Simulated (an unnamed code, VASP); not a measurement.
# Ta2N in VASP and in the unnamed code

The input INCAR:

```
SYSTEM = Ta2N
PREC = Accurate
ENCUT = 520
EDIFF = 1E-7
ISMEAR = 0
SIGMA = 0.15
LREAL = .FALSE.
LASPH = .TRUE.
NELM = 80
ALGO = Normal
ISIF = 2
LWAVE = .FALSE.
LCHARG = .TRUE.
LELF = .TRUE.
LVHAR = .TRUE.
NBANDS = 20
```

KPOINTS

```
Automatic mesh
0
G
  15 15 8
  0 0 0
```

Contents of POSCAR:

```
Ta2N
1.0
    3.0618406011      0.0000000000      0.0000000000
   -1.5309203006      2.6516317429      0.0000000000
    0.0000000000      0.0000000000      4.7871626750
Ta N
2 1
Direct
    0.6666666667      0.3333333333      0.7466885012
    0.3333333333      0.6666666667      0.2533114988
    0.0000000000      0.0000000000      0.0000000000
```

Input for the unnamed code:

```yaml
crystal:
  lattice:
    - [3.0618406011, 0.0, 0.0]
    - [-1.5309203006, 2.6516317429, 0.0]
    - [0.0, 0.0, 4.787162675]
  atoms:
    - { symbol: Ta, position: [0.6666666667, 0.3333333333, 0.7466885012] }
    - { symbol: Ta, position: [0.3333333333, 0.6666666667, 0.2533114988] }
    - { symbol: "N", position: [0.0, 0.0, 0.0] }
basis:
  ecutwfc: 520.0
kpoints:
  mp_grid: { grid: [15, 15, 8] }
hamiltonian:
  xc: lda
  pseudopotentials: { kind: paw, paw: { folder: soft_1 } }
scf:
  occupations: { method: gaussian, width: 0.15 }
output:
  forces: true
  stress: true
  eigenvalues: true
```

Alike in both runs: task single point; functional LDA; k mesh 15 × 15 × 8; occupations gaussian, width 0.15 eV; no spin polarisation.

|  | VASP | unnamed code |
| --- | --- | --- |
| version | VASP 6.6.1 | unnamed code |
| potentials or method | VASP PAW LDA potentials, release 64 (Ta_pv, N), cutoff 520 eV | scalar-relativistic, plane waves, PAW |
| valence electrons in the cell | 27 | 31 |

|  | VASP | unnamed code | unnamed code less VASP |
| --- | --- | --- | --- |
| gap on the k mesh at the Fermi level (eV) | none | none | - |
| pressure (GPa) | 1.6 | 0.0 | -1.57 |
| traceless stress, the component that is largest in VASP (GPa) | -0.27 | -0.16 | +0.107 |
| rms of the force components (eV/Å) | 0.025 | 0.002 | -0.0238 |

LDA's correlation is that of Perdew and Zunger in VASP and of Perdew and Wang (1992) in the unnamed code. Atom by atom the forces differ by 0.024 eV/Å (rms over components). A gap of «none» marks a metal or a gap that the smearing closes. VASP's potentials hold 27 valence electrons a cell and the unnamed code's 31, so a difference there can come from the potentials and not from the codes.

Neither program's run includes spin-orbit coupling.

Time and hardware:

|  | VASP | unnamed code |
| --- | --- | --- |
| wall time | not given | 8.6 s |
| run on | 1 core | 2 threads |
| processor | Intel Xeon 8259CL | Arm Neoverse N1 |
| launch command | `mpirun -np 1 vasp_std > vasp.out` | `dft run input.yaml --threads 2 --pin off --max-ram 4096MiB --backend cpu --events-out ev --progress --plain --runs-dir out` |

Each time is that of a single run on a host shared with other jobs, which can slow it. A time includes anything else that the run computed. The unnamed code was a development build.
